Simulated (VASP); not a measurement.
# CmAs (F-43m) in VASP: further runs

The runs below take CmAs through single point, with PBEsol.

All numbers are computed with VASP 6.6.1; they aren't measurements. Logs are shortened: lines on timing, memory, paths and dates and some standing lists are left out, and cuts for length are marked.

## Step 1: The cell of the first run

It takes space group F-43m (No. 216, cubic). Conventional cell: a = 6.485 Å, b = 6.485 Å, c = 6.485 Å, α = 90.00°, β = 90.00°, γ = 90.00°. Within 3.7 Å of Cm (site symmetry -43m) lie 4 As at 2.81 Å. As (site symmetry -43m) has 4 Cm at 2.81 Å within 3.7 Å.

## Step 2: Single point, PBEsol, collinear spin

Input file INCAR:

```
SYSTEM = CmAs
ALGO = Fast
EDIFF = 1E-6
ENCUT = 520
GGA = PS
ISIF = 2
ISMEAR = 0
ISPIN = 2
LASPH = .TRUE.
LCHARG = .FALSE.
LMAXMIX = 6
LORBIT = 11
LREAL = .FALSE.
LWAVE = .FALSE.
MAGMOM = 7.3 0
NBANDS = 22
NELM = 150
PREC = Accurate
SIGMA = 0.05
```

Input file KPOINTS:

```
k-points
0
G
  8 8 8
  0 0 0
```

Input file POSCAR:

```
CmAs
1.0
    0.0000000000      3.2425620731      3.2425620731
    3.2425620731      0.0000000000      3.2425620731
    3.2425620731      3.2425620731      0.0000000000
Cm As
1 1
Direct
    0.0000000000      0.0000000000      0.0000000000
    0.2500000000      0.2500000000      0.2500000000
```

Potentials or basis: VASP PAW PBE potentials, release 64 (Cm, As).

On the command line:

```
$ cat potpaw_PBE.64/Cm/POTCAR potpaw_PBE.64/As/POTCAR > POTCAR
$ mpirun -np 1 vasp_std > vasp.out
```

OUTCAR:

```text
SYSTEM = CmAs
   EDIFF = 1E-6
   ENCUT = 520
   GGA = PS
   ISIF = 2
   ISMEAR = 0
   ISPIN = 2
   LASPH = .TRUE.
   LORBIT = 11
   LREAL = .FALSE.
   NELM = 150
   PREC = Accurate

 ion  position               nearest neighbor table
   1  0.000  0.000  0.000-   2 2.81   2 2.81   2 2.81   2 2.81
   2  0.250  0.250  0.250-   1 2.81   1 2.81   1 2.81   1 2.81

  LATTYP: Found a face centered cubic cell.
 ALAT       =     6.4851241462

  Lattice vectors:

 A1 = (   0.0000000000,   3.2425620731,   3.2425620731)
 A2 = (   3.2425620731,   0.0000000000,   3.2425620731)
 A3 = (   3.2425620731,   3.2425620731,   0.0000000000)

Analysis of symmetry for initial positions (statically):
=====================================================================
 Subroutine PRICEL returns:
 Original cell was already a primitive cell.

 Routine SETGRP: Setting up the symmetry group for a
 face centered cubic supercell.

 Subroutine GETGRP returns: Found 24 space group operations
 (whereof 24 operations were pure point group operations)
 out of a pool of 48 trial point group operations.

The static configuration has the point symmetry T_d .

Analysis of symmetry for dynamics (positions and initial velocities):
=====================================================================
 Subroutine PRICEL returns:
 Original cell was already a primitive cell.

 Routine SETGRP: Setting up the symmetry group for a
 face centered cubic supercell.

 Subroutine GETGRP returns: Found 24 space group operations
 (whereof 24 operations were pure point group operations)
 out of a pool of 48 trial point group operations.

The dynamic configuration has the point symmetry T_d .

Analysis of structural, dynamic, and magnetic symmetry:
=====================================================================
 Subroutine PRICEL returns:
 Original cell was already a primitive cell.

 Routine SETGRP: Setting up the symmetry group for a
 face centered cubic supercell.

 Subroutine GETGRP returns: Found 24 space group operations
 (whereof 24 operations were pure point group operations)
 out of a pool of 48 trial point group operations.

The overall configuration has the point symmetry T_d .

 Subroutine INISYM returns: Found 24 space group operations
 (whereof 24 operations are pure point group operations),
 and found     1 'primitive' translations

----------------------------------------------------------------------------------------

[... 111 lines left out ...]
     AMIX     =   0.40;   BMIX     =  1.00
     AMIX_MAG =   1.60;   BMIX_MAG =  1.00
  volume/ion in A,a.u.               =      34.09       230.07
  Fermi-wavevector in a.u.,A,eV,Ry     =   1.139600  2.153532 17.669728  1.298688
  Thomas-Fermi vector in A             =   2.276303
   LORBIT       =     11    0 simple, 1 ext, 2 COOP (PROOUT), +10 PAW based schemes
   GGA     = PS    functional components
   LHFCALC =     F    Hartree Fock is set to
   AEXX    =    0.0000 exact exchange contribution
   IVDW    =     0    specifies the selected vdW correction
   LEPSILON=     F    determine dielectric tensor
   LRPA    =     F    only Hartree local field effects (RPA)
 spin polarized calculation
 RMM-DIIS sequential band-by-band and
 Gauss-broadening in eV      SIGMA  =   0.05
  energy-cutoff  :      520.00
  volume of cell :       68.19
 maximum number of plane-waves:      1856
 NGX is ok and might be reduce to    36
   NGX = 17   NGY = 17   NGZ = 17

 number of electron      22.9999999 magnetization       6.9969563

 Free energy of the ion-electron system (eV)
  ---------------------------------------------------
  ext. energy  EPLUGINS =         0.00000000
  ---------------------------------------------------
  free energy    TOTEN  =       -24.58763340 eV

  energy without entropy =      -24.58741936  energy(sigma->0) =      -24.58752638

 E-fermi :   4.9453     XC(G=0):  -9.0974

 val. band max:        4.8808091049   @ k =   0.0000   0.0000   0.0000
 cond. band min:       4.9687506971   @ k =  -0.2500   0.5000   0.2500
 fundamental gap:      0.0879415922
 Fermi energy:         4.9452827507

 spin component 1

 k-point     1 :       0.0000    0.0000    0.0000
  band No.  band energies     occupation
      1     -47.3812      1.00000
      2     -17.1798      1.00000
      3     -17.1798      1.00000
      4     -17.1798      1.00000
      5      -5.7964      1.00000
      6       1.6804      1.00000
[... 589 lines left out ...]
     21       9.9663      0.00000
     22      12.8888      0.00000

 [... further k-points ...]

 spin component 2

 k-point     1 :       0.0000    0.0000    0.0000
  band No.  band energies     occupation
      1     -43.7301      1.00000
      2     -14.5256      1.00000
      3     -14.5256      1.00000
      4     -14.5256      1.00000
      5      -5.7174      1.00000
      6       2.8146      1.00000
[... 589 lines left out ...]
     21      10.8762      0.00000
     22      13.4863      0.00000

 [... further k-points ...]
[... 5 lines left out ...]
  --------------------------------------------------------------------------------------
  -------------------------------------------------------------------------------------
  Total       -0.1718119     -0.1718119     -0.1718119      0.0000000      0.0000000      0.0000000
  in kB       -4.0370938     -4.0370938     -4.0370938      0.0000000      0.0000000      0.0000000
  external PRESSURE =      -4.0370938 kB  Pullay stress =       0.0000000 kB

 VOLUME and BASIS-vectors are now :
 -----------------------------------------------------------------------------
  energy-cutoff  :      520.00
  volume of cell :       68.19
      direct lattice vectors                 reciprocal lattice vectors
     0.000000000  3.242562073  3.242562073    -0.154199053  0.154199053  0.154199053
     3.242562073  0.000000000  3.242562073     0.154199053 -0.154199053  0.154199053
     3.242562073  3.242562073  0.000000000     0.154199053  0.154199053 -0.154199053

 POSITION                                       TOTAL-FORCE (eV/Angst)
 -----------------------------------------------------------------------------------
      0.00000      0.00000      0.00000         0.000000      0.000000      0.000000
      1.62128      1.62128      1.62128        -0.000000     -0.000000     -0.000000
 -----------------------------------------------------------------------------------
    total drift:                                0.000000      0.000000      0.000000

  FREE ENERGIE OF THE ION-ELECTRON SYSTEM (eV)
  ---------------------------------------------------
  free  energy   TOTEN  =       -24.5876333991 eV

  energy  without entropy=      -24.5874193613  energy(sigma->0) =      -24.58752638

 total charge

# of ion       s       p       d       f       tot
--------------------------------------------------
    1        2.191   6.222   0.729   7.010  16.151
    2        1.216   1.669   0.012   0.000   2.897
--------------------------------------------------
tot          3.407   7.891   0.740   7.010  19.047

 magnetization (x)

# of ion       s       p       d       f       tot
--------------------------------------------------
    1        0.031  -0.105   0.139   6.676   6.740
    2       -0.010  -0.045   0.005   0.000  -0.050
--------------------------------------------------
tot          0.021  -0.151   0.144   6.676   6.690
```

Run time: 1.9 min. Hardware: 1 thread of Intel Xeon 6975P-C (Granite Rapids), shared host; peak memory 0.3 GiB.

Results:

- Free energy: -24.5876 eV
- Pressure: -0.4 GPa
- Band gap on the k mesh: zero (filled and empty bands overlap)
- Net moment: 7.00 μB per cell
- Site moments: Cm +6.74; As -0.05 μB
- Valence electrons inside the program's atomic spheres: Cm 16.15; As 2.90

Caveat: the magnetic or orbital state may not be the lowest; the PAW data sets were made with another functional, which shifts forces and pressure a little; spin-orbit coupling is left out, which moves the levels of the heavy elements.

## Step 3: Single point, PBEsol, collinear spin (34.77 Å³/atom)

This run uses another cell than the first one, of 34.77 Å³/atom.

Input file INCAR:

```
PREC = Accurate
ENCUT = 520
EDIFF = 1E-6
ISMEAR = 0
SIGMA = 0.05
LREAL = False
LASPH = True
NELM = 150
ALGO = Normal
ISIF = 2
LWAVE = False
LCHARG = False
ISPIN = 2
MAGMOM = 7.3 0
LORBIT = 11
LMAXMIX = 6
GGA = PS
NBANDS = 22
```

Input file KPOINTS:

```
Automatic mesh
0
Gamma
  8 8 8
```

Input file POSCAR:

```
CmAs
1.0
    0.0000000000      3.2640366199      3.2640366199
    3.2640366199      0.0000000000      3.2640366199
    3.2640366199      3.2640366199      0.0000000000
Cm As
1 1
Direct
    0.0000000000      0.0000000000      0.0000000000
    0.2500000000      0.2500000000      0.2500000000
```

Potentials or basis: VASP PAW PBE potentials, release 64 (Cm, As).

On the command line:

```
$ cat potpaw_PBE.64/Cm/POTCAR potpaw_PBE.64/As/POTCAR > POTCAR
$ mpirun -np 1 vasp_std > vasp.out
```

Wall time 2.3 min (1 thread of Intel Xeon 6975P-C (Granite Rapids), shared host); peak memory 0.3 GiB.

Results (log left out):

```yaml
Free_energy: -24.6003 eV
Pressure: -1.2 GPa
Band_gap_on_the_k_mesh: 0.83 eV (least direct gap 0.95 eV)
Net_moment: 7.00 μB per cell
Site_moments: Cm +6.75; As -0.05 μB
Valence_electrons_inside_the_program's_atomic_spheres: Cm 16.13; As 2.88
```

Levels at points of the mesh, in eV from the valence-band top:
Spin up:
```csv
k point,band 12,band 13,band 14,band 15,band 16,band 17,band 18,band 19
"(0.00, 0.00, 0.00)",-2.05,-1.17,-1.17,-1.17,1.75,2.77,2.77,6.88
"(0.50, 0.00, 0.00)",-2.05,-1.91,-0.84,-0.84,2.76,3.28,3.28,4.34
"(0.50, 0.50, 0.00)",-2.04,-1.93,-0.02,-0.02,1.02,2.44,3.94,4.17
```
Spin down:
```csv
k point,band 5,band 6,band 7,band 8,band 9,band 10,band 11,band 12
"(0.00, 0.00, 0.00)",-9.71,-1.20,-1.20,-1.20,0.83,1.73,1.73,1.73
"(0.50, 0.00, 0.00)",-8.95,-1.95,-0.84,-0.84,1.45,1.55,1.60,1.60
"(0.50, 0.50, 0.00)",-8.68,-2.60,-0.24,-0.24,1.55,1.58,1.60,1.65
```

Caveat: the magnetic or orbital state may not be the lowest; the PAW data sets were made with another functional, which shifts forces and pressure a little; spin-orbit coupling is left out, which moves the levels of the heavy elements. A k mesh can miss the band edges.

The gap in the log of VASP goes by the Fermi energy; the results here count the filled bands.